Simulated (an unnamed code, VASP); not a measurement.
Ga2O3 in VASP and in the unnamed code

```
CELL_PARAMETERS angstrom
2.49125 1.43832 4.47767
-2.49125 1.43832 4.47767
0.00000 -2.87665 4.47767
ATOMIC_POSITIONS crystal
Ga 0.35540 0.35540 0.35540
Ga 0.14460 0.14460 0.14460
Ga 0.64460 0.64460 0.64460
Ga 0.85540 0.85540 0.85540
O 0.55490 0.94510 0.25000
O 0.25000 0.55490 0.94510
O 0.94510 0.25000 0.55490
O 0.44510 0.05490 0.75000
O 0.75000 0.44510 0.05490
O 0.05490 0.75000 0.44510
```

Alike in both runs: task relaxation of cell and atoms; functional LDA; k mesh 6 × 6 × 6; occupations gaussian, width 0.02 eV; no spin polarisation.

|  | VASP | unnamed code |
| --- | --- | --- |
| version | VASP 6.6.1 | unnamed code |
| potentials or method | VASP PAW LDA potentials, release 64 (Ga_d, O) | scalar-relativistic, plane waves, PAW |
| plane-wave cutoff (eV) | 600 | 420 |
| valence electrons in the cell | 88 | 88 |

VASP gave:

| Item | Value |
| --- | --- |
| gap on the k mesh at the Fermi level, each at its own relaxed structure (eV) | 2.99 |
| relaxed volume (Å³/atom) | 9.47 |
| relaxed length of the cell vector where the two differ most in proportion (Å) | 5.287 |

Problem. Estimate the unnamed code's values.

Solution. gap on the k mesh at the Fermi level, each at its own relaxed structure (eV): 3.04; relaxed volume (Å³/atom): 9.41; relaxed length of the cell vector where the two differ most in proportion (Å): 5.276.

LDA's correlation is that of Perdew and Zunger in VASP and of Perdew and Wang (1992) in the unnamed code.

Time and hardware:

- unnamed code: 33 s of wall time on 2 threads of an Intel Xeon Platinum 8488C (Sapphire Rapids), started by `dft run input.yaml --threads 2 --pin off --max-ram 5120MiB --backend cpu --events-out ev --progress --plain --runs-dir out`.

Each time is that of a single run on a host shared with other jobs, which can slow it. The unnamed code's time covers its whole relaxation, of 10 steps. The unnamed code was a development build.
